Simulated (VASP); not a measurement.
# CrTeS in VASP: notebook

Aim: see how the results for CrTeS move with the level of theory and the settings. Levels: r2SCAN+D3(BJ), r2SCAN. Tasks: single point.

Program: VASP 6.6.1. These are calculated values, not measurements. Logs are shortened: lines on timing, memory, paths and dates and some standing lists are left out, and cuts for length are marked.

**1. The cell of the first run**

The cell holds a slab with vacuum, 3 atoms: a = 3.322 Å, b = 3.322 Å, c = 30.082 Å, α = 90.00°, β = 90.00°, γ = 120.00°.

**2. Single point, r2SCAN+D3(BJ)**

POSCAR reads:

```
CrTeS
1.0
    3.3224311609      0.0000000000      0.0000000000
   -1.6612155804      2.8773097877      0.0000000000
    0.0000000000      0.0000000000     30.0820667296
Cr S Te
1 1 1
Direct
    0.0000000000      0.0000000000      0.3062763531
    0.3333333333      0.6666666667      0.3468051693
    0.6666666667      0.3333333333      0.2444631923
```

INCAR.step1 reads:

```
SYSTEM = CrTeS
PREC = Accurate ; ENCUT = 440
ISMEAR = -1 ; SIGMA = 0.02
LREAL = .FALSE. ; LASPH = .TRUE.
NELM = 120 ; LDIPOL = .TRUE.
IDIPOL = 3 ; DIPOL = 0.5 0.5 0.299
NBANDS = 19 ; GGA = PE
ALGO = Normal ; EDIFF = 1E-5
LWAVE = .TRUE. ; LCHARG = .FALSE.
GGA_COMPAT = .FALSE. ; NELMDL = -8
```

INCAR.step2 reads:

```
SYSTEM = CrTeS
PREC = Accurate ; ENCUT = 440
EDIFF = 1E-6 ; ISMEAR = -1
SIGMA = 0.02 ; LREAL = .FALSE.
LASPH = .TRUE. ; NELM = 120
ALGO = Normal ; ISIF = 2
LWAVE = .FALSE. ; LCHARG = .TRUE.
LDIPOL = .TRUE. ; IDIPOL = 3
DIPOL = 0.5 0.5 0.299 ; METAGGA = R2SCAN
LMIXTAU = .TRUE. ; IVDW = 12
VDW_S6 = 1.0 ; VDW_S8 = 0.78981345
VDW_A1 = 0.49484001 ; VDW_A2 = 5.73083694
LELF = .TRUE. ; LVHAR = .TRUE.
LVACPOTAV = .TRUE. ; NBANDS = 19
ISTART = 1 ; GGA_COMPAT = .FALSE.
```

KPOINTS reads:

```
Automatic mesh
0
G
  6 6 1
  0 0 0
```

Potentials or basis: VASP PAW PBE potentials, release 64 (Cr_pv, S, Te).

Started as:

```bash
> cat potpaw_PBE.64/Cr_pv/POTCAR potpaw_PBE.64/S/POTCAR potpaw_PBE.64/Te/POTCAR > POTCAR
> cp INCAR.step1 INCAR
> mpirun -np 1 vasp_std > vasp.out
> cp INCAR.step2 INCAR
> mpirun -np 1 vasp_std > vasp.out
```

OUTCAR:

```text
SYSTEM = CrTeS
   PREC = Accurate
   ENCUT = 440
   EDIFF = 1E-6
   ISMEAR = -1
   LREAL = .FALSE.
   LASPH = .TRUE.
   NELM = 120
   ISIF = 2
   METAGGA = R2SCAN
   IVDW = 12
   ISTART = 1
 IVDW          = 12

 ion  position               nearest neighbor table
   1  0.000  0.000  0.306-   2 2.27   2 2.27   2 2.27   3 2.67   3 2.67   3 2.67
   2  0.333  0.667  0.347-   1 2.27   1 2.27   1 2.27
   3  0.667  0.333  0.244-   1 2.67   1 2.67   1 2.67

  LATTYP: Found a hexagonal cell.
 ALAT       =     3.3224311609
 C/A-ratio  =     9.0542332626

  Lattice vectors:

 A1 = (   3.3224311609,   0.0000000000,   0.0000000000)
 A2 = (  -1.6612155804,   2.8773097877,   0.0000000000)
 A3 = (   0.0000000000,   0.0000000000,  30.0820667296)

Analysis of symmetry for initial positions (statically):
=====================================================================
 Subroutine PRICEL returns:
 Original cell was already a primitive cell.

 Routine SETGRP: Setting up the symmetry group for a
 hexagonal supercell.

 Subroutine GETGRP returns: Found  6 space group operations
 (whereof  6 operations were pure point group operations)
 out of a pool of 24 trial point group operations.

The static configuration has the point symmetry C_3v.

Analysis of symmetry for dynamics (positions and initial velocities):
=====================================================================
 Subroutine PRICEL returns:
 Original cell was already a primitive cell.

 Routine SETGRP: Setting up the symmetry group for a
 hexagonal supercell.

 Subroutine GETGRP returns: Found  6 space group operations
 (whereof  6 operations were pure point group operations)
 out of a pool of 24 trial point group operations.

The dynamic configuration has the point symmetry C_3v.

 Subroutine INISYM returns: Found  6 space group operations
 (whereof  6 operations are pure point group operations),
 and found     1 'primitive' translations

----------------------------------------------------------------------------------------

                                     Primitive cell

  volume of cell :     287.5744

  direct lattice vectors                    reciprocal lattice vectors
     3.322431161  0.000000000  0.000000000     0.300984415  0.173773433  0.000000000
    -1.661215580  2.877309788  0.000000000     0.000000000  0.347546866  0.000000000
     0.000000000  0.000000000 30.082066730     0.000000000  0.000000000  0.033242397

  length of vectors
     3.322431161  3.322431161 30.082066730     0.347546866  0.347546866  0.033242397

  position of ions in fractional coordinates (direct lattice)
     0.000000000  0.000000000  0.306276353
     0.333333333  0.666666667  0.346805169
     0.666666667  0.333333333  0.244463192

  ion indices of the primitive-cell ions
   primitive index   ion index
                 1           1
                 2           2
                 3           3

----------------------------------------------------------------------------------------

 KPOINTS: Automatic mesh

Automatic generation of k-mesh.
 Grid dimensions read from file:
 generate k-points for:    6    6    1

 Generating k-lattice:

  Cartesian coordinates                     Fractional coordinates (reciprocal lattice)
     0.050164069  0.028962239  0.000000000     0.166666667  0.000000000  0.000000000
     0.000000000  0.057924478  0.000000000     0.000000000  0.166666667  0.000000000
     0.000000000  0.000000000  0.033242397     0.000000000  0.000000000  1.000000000

  Length of vectors
     0.057924478  0.057924478  0.033242397

  Shift w.r.t. Gamma in fractional coordinates (k-lattice)
     0.000000000  0.000000000  0.000000000

 Subroutine IBZKPT returns following result:
 ===========================================

 Found      7 irreducible k-points:

 Following reciprocal coordinates:
            Coordinates               Weight
  0.000000  0.000000  0.000000      1.000000
  0.166667 -0.000000  0.000000      6.000000
  0.333333 -0.000000  0.000000      6.000000
  0.500000 -0.000000  0.000000      3.000000
  0.166667  0.166667  0.000000      6.000000
  0.333333  0.166667  0.000000     12.000000
  0.333333  0.333333  0.000000      2.000000
   k-points           NKPTS =      7   k-points in BZ     NKDIM =      7   number of bands    NBANDS=     19
   number of dos      NEDOS =    301   number of ions     NIONS =      3
   total plane-waves  NPLWV = 120960
   dimension x,y,z NGX =    24 NGY =   24 NGZ =  210
   dimension x,y,z NGXF=    48 NGYF=   48 NGZF=  420
   ions per type =               1   1   1
   NGX,Y,Z   is equivalent  to a cutoff of  12.01, 12.01, 11.61 a.u.
   NGXF,Y,Z  is equivalent  to a cutoff of  24.02, 24.02, 23.21 a.u.
 SYSTEM =  CrTeS
   PREC   = accura    normal or accurate (medium, high low for compatibility)
   ISTART =      1    job   : 0-new  1-cont  2-samecut
   ICHARG =      0    charge: 1-file 2-atom 10-const
   ISPIN  =      1    spin polarized calculation?
   LNONCOLLINEAR =      F non collinear calculations
   LSORBIT =      F    spin-orbit coupling
   LASPH  =      T    aspherical Exc in radial PAW
   ENCUT  =  440.0 eV  32.34 Ry    5.69 a.u.   5.68  5.68 51.45*2*pi/ulx,y,z
   NELM   =    120;   NELMIN=  2; NELMDL=  0     # of ELM steps
   EDIFF  = 0.1E-05   stopping-criterion for ELM
   LREAL  =      F    real-space projection
   EDIFFG = 0.1E-04   stopping-criterion for IOM
   NSW    =      0    number of steps for IOM
   IBRION =     -1    ionic relax: 0-MD 1-quasi-New 2-CG
   NFREE  =      0    steps in history (QN), initial steepest desc. (CG)
   ISIF   =      2    stress and relaxation
   ISYM   =      2    0-nonsym 1-usesym 2-fastsym
   POTIM  = 0.5000    time-step for ionic-motion
   TEBEG  =    0.0;   TEEND  =   0.0 temperature during run
   PSTRESS=    0.0 pullay stress
   NELECT =      24.0000    total number of electrons
   NUPDOWN=      -1.0000    fix difference up-down
   EMIN   =  10.00;   EMAX   =-10.00  energy-range for DOS
   EFERMI =   0.00;   METHOD = LEGACY
   ISMEAR =    -1;   SIGMA  =   0.02  broadening in eV -4-tet -1-fermi 0-gaus
   EFERMI_NEDOS =   21; number of points for ismear=-14 and -15
   IALGO  =     38    algorithm
   IMIX   =      4    mixing-type and parameters
     AMIX     =   0.40;   BMIX     =  1.00
     AMIX_MAG =   1.60;   BMIX_MAG =  1.00
  volume/ion in A,a.u.               =      95.86       646.88
  Fermi-wavevector in a.u.,A,eV,Ry     =   0.715421  1.351950  6.963836  0.511828
  Thomas-Fermi vector in A             =   1.803577
   LORBIT       =      0    0 simple, 1 ext, 2 COOP (PROOUT), +10 PAW based schemes
   METAGGA = R2SCAN    functional components
   LHFCALC =     F    Hartree Fock is set to
   AEXX    =    0.0000 exact exchange contribution
   IVDW    =    12    specifies the selected vdW correction
   LEPSILON=     F    determine dielectric tensor
   LRPA    =     F    only Hartree local field effects (RPA)
 non-spin polarized calculation
  energy-cutoff  :      440.00
  volume of cell :      287.57
 maximum number of plane-waves:      6056
 NGX is ok and might be reduce to    24
   NGX = 11   NGY = 11   NGZ =103

 number of electron      23.9999992 magnetization

 dipolmoment           0.000000      0.000000      0.063960 electrons x Angstroem

 Free energy of the ion-electron system (eV)
  ---------------------------------------------------
  ext. energy  EPLUGINS =         0.00000000
  ---------------------------------------------------
  free energy    TOTEN  =       -48.95206528 eV

  energy without entropy =      -48.94908164  energy(sigma->0) =      -48.95057346

 E-fermi :  -2.2583     XC(G=0):  -2.5701

 val. band max:       -2.2648069556   @ k =   0.3333   0.3333   0.0000
 cond. band min:      -2.1992817596   @ k =   0.3333   0.3333   0.0000
 fundamental gap:      0.0655251960
 Fermi energy:        -2.2582771340

 k-point     1 :       0.0000    0.0000    0.0000
  band No.  band energies     occupation
      1     -47.3742      2.00000
      2     -47.3742      2.00000
      3     -47.3606      2.00000
      4     -17.2724      2.00000
      5     -16.0279      2.00000
      6      -8.1716      2.00000
[... 11 lines left out ...]
     18       1.6370      0.00000
     19       2.2979      0.00000

 k-point     2 :       0.1667   -0.0000    0.0000
  band No.  band energies     occupation
      1     -47.3882      2.00000
      2     -47.3776      2.00000
      3     -47.3580      2.00000
      4     -16.8921      2.00000
      5     -15.6951      2.00000
      6      -7.7665      2.00000
[... 11 lines left out ...]
     18       2.1491      0.00000
     19       2.8046      0.00000

 k-point     3 :       0.3333   -0.0000    0.0000
  band No.  band energies     occupation
      1     -47.4158      2.00000
      2     -47.3843      2.00000
      3     -47.3530      2.00000
      4     -16.0622      2.00000
      5     -14.7001      2.00000
      6      -7.7149      2.00000
[... 11 lines left out ...]
     18       3.2849      0.00000
     19       3.8671      0.00000

 k-point     4 :       0.5000   -0.0000    0.0000
  band No.  band energies     occupation
      1     -47.4295      2.00000
      2     -47.3876      2.00000
      3     -47.3505      2.00000
      4     -15.6257      2.00000
      5     -13.7618      2.00000
      6      -9.1639      2.00000
[... 11 lines left out ...]
     18       2.4794      0.00000
     19       3.6143      0.00000

 k-point     5 :       0.1667    0.1667    0.0000
  band No.  band energies     occupation
      1     -47.4063      2.00000
      2     -47.3852      2.00000
      3     -47.3542      2.00000
      4     -16.2810      2.00000
      5     -15.0220      2.00000
      6      -7.2930      2.00000
[... 11 lines left out ...]
     18       3.1359      0.00000
     19       3.8070      0.00000

 k-point     6 :       0.3333    0.1667    0.0000
  band No.  band energies     occupation
      1     -47.4225      2.00000
      2     -47.3946      2.00000
      3     -47.3505      2.00000
      4     -15.6476      2.00000
      5     -13.8489      2.00000
      6      -8.3341      2.00000
[... 11 lines left out ...]
     18       3.0466      0.00000
     19       4.8114      0.00000

 k-point     7 :       0.3333    0.3333    0.0000
  band No.  band energies     occupation
      1     -47.4150      2.00000
      2     -47.4105      2.00000
      3     -47.3492      2.00000
      4     -15.4537      2.00000
      5     -13.2686      2.00000
      6      -7.8127      2.00000
[... 11 lines left out ...]
     18       2.9508      0.00000
     19       4.4570      0.00000

------------------------ aborting loop because EDIFF is reached ----------------------------------------

 vacuum level on the upper side and lower side of the slab       (xc-potential included)         0.396        -0.435

 Edisp (eV)   -0.36692

 E8    (eV) :    -0.1306

  FORCE on cell =-STRESS in cart. coord.  units (eV):
  Direction    XX          YY          ZZ          XY          YZ          ZX
  --------------------------------------------------------------------------------------
  -------------------------------------------------------------------------------------
  Total      -0.44229    -0.44229    -0.11153    -0.00000     0.00000     0.00000
  in kB      -2.46413    -2.46413    -0.62135    -0.00000     0.00000     0.00000
  external pressure =       -1.85 kB  Pullay stress =        0.00 kB

 VOLUME and BASIS-vectors are now :
 -----------------------------------------------------------------------------
  energy-cutoff  :      440.00
  volume of cell :      287.57
      direct lattice vectors                 reciprocal lattice vectors
     3.322431161  0.000000000  0.000000000     0.300984415  0.173773433  0.000000000
    -1.661215580  2.877309788  0.000000000     0.000000000  0.347546866  0.000000000
     0.000000000  0.000000000 30.082066730     0.000000000  0.000000000  0.033242397

 POSITION                                       TOTAL-FORCE (eV/Angst)
 -----------------------------------------------------------------------------------
      0.00000      0.00000      9.21343        -0.000000     -0.000000     -0.132617
     -0.00000      1.91821     10.43262        -0.000000      0.000000      0.068180
      1.66122      0.95910      7.35396         0.000000      0.000000      0.064437
 -----------------------------------------------------------------------------------
    total drift:                                0.000000     -0.000000     -0.001177

  FREE ENERGIE OF THE ION-ELECTRON SYSTEM (eV)
  ---------------------------------------------------
  free  energy   TOTEN  =       -49.3189900349 eV

  energy  without entropy=      -49.3160063885  energy(sigma->0) =      -49.31749821

 vacuum level on the upper side and lower side of the slab         3.190         1.980
```

Run time: 7.1 min. Hardware: 1 thread of Intel Xeon 8259CL, shared host; peak memory 0.4 GiB.

Results:

```yaml
Free_energy: -49.3190 eV
Largest_force: 0.133 eV/Å
Band_gap_on_the_k_mesh: zero (bands 12 and 13 overlap by 0.25 eV)
Dispersion_energy_per_atom: -0.122 eV
Work_function_of_the_upper_face: 5.45 eV
Work_function_of_the_lower_face: 4.24 eV
```

Forces on the atoms (eV/Å):
```
Cr   0.000  0.000 -0.133
S    0.000  0.000  0.068
Te   0.000  0.000  0.064
```

Caveat: the k points lie up to 0.36 Å⁻¹ apart; the PAW data sets were made with another functional, which shifts forces and pressure a little; spin-orbit coupling is left out, which moves the levels of the heavy elements; the run has no spin polarisation.

**3. Single point, r2SCAN**

POSCAR is that of step 2.

INCAR.step1 reads:

```
PREC = Accurate ; ENCUT = 440
ISMEAR = 1 ; SIGMA = 0.2
LREAL = False ; LASPH = True
NELM = 120 ; LDIPOL = True
IDIPOL = 3 ; DIPOL = 0.5 0.5 0.299
NBANDS = 19 ; GGA = PE
ALGO = Normal ; EDIFF = 1E-5
LWAVE = True ; LCHARG = False
GGA_COMPAT = False ; NELMDL = -8
```

INCAR.step2 reads:

```
PREC = Accurate ; ENCUT = 440
EDIFF = 1E-6 ; ISMEAR = 1
SIGMA = 0.2 ; LREAL = False
LASPH = True ; NELM = 120
ALGO = Normal ; ISIF = 2
LWAVE = False ; LCHARG = True
LDIPOL = True ; IDIPOL = 3
DIPOL = 0.5 0.5 0.299 ; METAGGA = R2SCAN
LMIXTAU = True ; LELF = True
LVHAR = True ; LVACPOTAV = True
NBANDS = 19 ; ISTART = 1
GGA_COMPAT = False
```

KPOINTS reads:

```
Automatic mesh
0
Gamma
  6 6 1
```

Potentials or basis: VASP PAW PBE potentials, release 64 (Cr_pv, S, Te).

Started as:

```bash
> cat potpaw_PBE.64/Cr_pv/POTCAR potpaw_PBE.64/S/POTCAR potpaw_PBE.64/Te/POTCAR > POTCAR
> cp INCAR.step1 INCAR
> mpirun -np 1 vasp_std > vasp.out
> cp INCAR.step2 INCAR
> mpirun -np 1 vasp_std > vasp.out
```

It took 7.6 min on 1 thread of Intel Xeon 8259CL, shared host; peak memory 0.4 GiB.

It converged, with:

* Free energy: -48.9464 eV
* Largest force: 0.126 eV/Å
* Band gap on the k mesh: zero (bands 12 and 13 overlap by 0.25 eV)

Forces in eV/Å, atoms in the order of the input:
```
Cr   0.000  0.000 -0.126
S    0.000  0.000  0.071
Te   0.000  0.000  0.056
```

Levels at points of the mesh, in eV from the Fermi level:
| k point | band 10 | band 11 | band 12 | band 13 | band 14 | band 15 |
| --- | --- | --- | --- | --- | --- | --- |
| (0.00, 0.00, 0.00) | -0.83 | -0.83 | 0.23 | 1.44 | 1.44 | 2.97 |
| (0.50, 0.00, 0.00) | -2.97 | -1.09 | -0.83 | 0.15 | 0.39 | 2.15 |

Caveat: the k points lie up to 0.36 Å⁻¹ apart; the PAW data sets were made with another functional, which shifts forces and pressure a little; spin-orbit coupling is left out, which moves the levels of the heavy elements; the run has no spin polarisation. With open d or f shells a metallic result of r2SCAN can be an artefact of self-interaction; +U or a hybrid may open a gap.

The gap in the log of VASP goes by the Fermi energy; the results here count the filled bands.